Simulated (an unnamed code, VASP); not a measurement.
Two plane-wave programs on LiF

```xyz
2
Lattice="0.0000 2.0348 1.9697 2.0348 0.0000 1.9697 2.0348 2.0348 0.0000" Properties=species:S:1:pos:R:3 pbc="T T T"
Li    0.0000    0.0000    0.0000
F     2.0348    2.0348    1.9697
```

Change from the starting cell: epitaxial_xy strain +2.0%.

Alike in both runs: task single point; functional HSE06; k mesh 8 × 8 × 8; no spin polarisation.

|  | VASP | unnamed code |
| --- | --- | --- |
| version | VASP 6.6.1 | unnamed code |
| potentials or method | VASP PAW PBE potentials, release 64 (Li_sv, F) | plane waves, PAW |
| plane-wave cutoff (eV) | 520 | 420 |
| occupations | gaussian, width 0.01 eV | fixed |
| valence electrons in the cell | 10 | 10 |

VASP gave:

```
gap on the k mesh at the Fermi level (eV) : 11.37
```

Question: Which values does the unnamed code return?

Answer: gap on the k mesh at the Fermi level (eV): 11.38.

The unnamed code's warnings: stress exchange threshold loose, stress scf threshold loose.

Noted on VASP's run: the cutoff is under 1.25 times that of the potentials, so the pressure is a little rough.

Run times:

|  | VASP | unnamed code |
| --- | --- | --- |
| wall time | not given | 27 s |
| run on | 1 core | 2 threads |
| processor | virtual AMD Turin | AMD EPYC 7R13 (Zen 3) |
| GPUs | none | 1 NVIDIA H100 GPU |
| launch command | `mpirun -np 1 vasp_std > vasp.out` | not recorded |

Each run was timed once on a host shared with other jobs, which can slow it. A run may also have computed things that aren't shown. The unnamed code was a development build.
